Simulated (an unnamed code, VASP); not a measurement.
## One calculation of Cu, two programs

The input POSCAR:

```
Cu
1.0
   -1.5149329860      1.5149329860      1.3072773775
    1.5149329860     -1.5149329860      1.3072773775
    1.5149329860      1.5149329860     -1.3072773775
Cu
1
Direct
    0.0000000000      0.0000000000      0.0000000000
```

INCAR.step1

```
SYSTEM = Cu
  ALGO = Normal
  EDIFF = 1E-4
  ENCUT = 520
  GGA = PE
  ISMEAR = 0
  LASPH = .TRUE.
  LCHARG = .FALSE.
  LREAL = .FALSE.
  LWAVE = .TRUE.
  NBANDS = 12
  NELM = 60
  PREC = Accurate
  SIGMA = 0.15
```

INCAR.step2

```
SYSTEM = Cu
  ALGO = Normal
  EDIFF = 1E-6
  ENCUT = 520
  ISIF = 2
  ISMEAR = 0
  ISTART = 1
  LASPH = .TRUE.
  LCHARG = .FALSE.
  LMIXTAU = .TRUE.
  LREAL = .FALSE.
  LWAVE = .FALSE.
  METAGGA = R2SCAN
  NBANDS = 12
  NELM = 60
  PREC = Accurate
  SIGMA = 0.15
```

Contents of KPOINTS:

```
k-points
0
G
  24 24 24
  0 0 0
```

Input for the unnamed code:

```yaml
crystal:
  lattice:
    - [-1.514932986, 1.514932986, 1.3072773775]
    - [1.514932986, -1.514932986, 1.3072773775]
    - [1.514932986, 1.514932986, -1.3072773775]
  atoms:
    - { symbol: Cu, position: [0.0, 0.0, 0.0] }
basis:
  ecutwfc: 500
kpoints:
  mp_grid: { grid: [24, 24, 24] }
hamiltonian:
  xc: r2scan
scf:
  occupations: { method: gaussian, width: 0.15 }
output:
  forces: true
  stress: true
  eigenvalues: true
```

Change from the starting cell: strain +0.050 along x and y, -0.050 along z, atoms carried along.

Alike in both runs: task single point; functional r2SCAN; k mesh 24 × 24 × 24; occupations gaussian, width 0.15 eV; no spin polarisation.

|  | VASP | unnamed code |
| --- | --- | --- |
| version | VASP 6.6.1 | unnamed code |
| potentials or method | VASP PAW PBE potentials, release 64 (Cu) | scalar-relativistic, plane waves, PAW |
| plane-wave cutoff (eV) | 520 | 500 |
| valence electrons in the cell | 11 | 19 |

The unnamed code gave:

| Property | Result |
| --- | --- |
| gap on the k mesh at the Fermi level (eV) | none |
| pressure (GPa) | -5.8 |
| traceless stress, the component that is largest in VASP (GPa) | 1.97 |

What did VASP give for the same quantities?

gap on the k mesh at the Fermi level (eV): none; pressure (GPa): -5.1; traceless stress, the component that is largest in VASP (GPa): 1.98.

VASP's potentials were made for PBE, not for r2SCAN. A gap of «none» marks a metal or a gap that the smearing closes. VASP's potentials hold 11 valence electrons a cell and the unnamed code's 19, so a difference there can come from the potentials and not from the codes.

Cost of the runs:

|  | unnamed code | VASP |
| --- | --- | --- |
| wall time | 17 s | not given |
| run on | 1 thread | 1 core |
| processor | Intel Xeon at 2.7 GHz | Intel Xeon 8259CL |
| launch command | `dft run input.yaml --threads 1 --pin off --max-ram 2560MiB --backend cpu --events-out ev --progress --plain --runs-dir out` | `mpirun -np 1 vasp_std > vasp.out` |

Each time is that of a single run on a host shared with other jobs, which can slow it. A run may also have computed things that aren't shown. The unnamed code was a development build. These times show the scale of the cost.
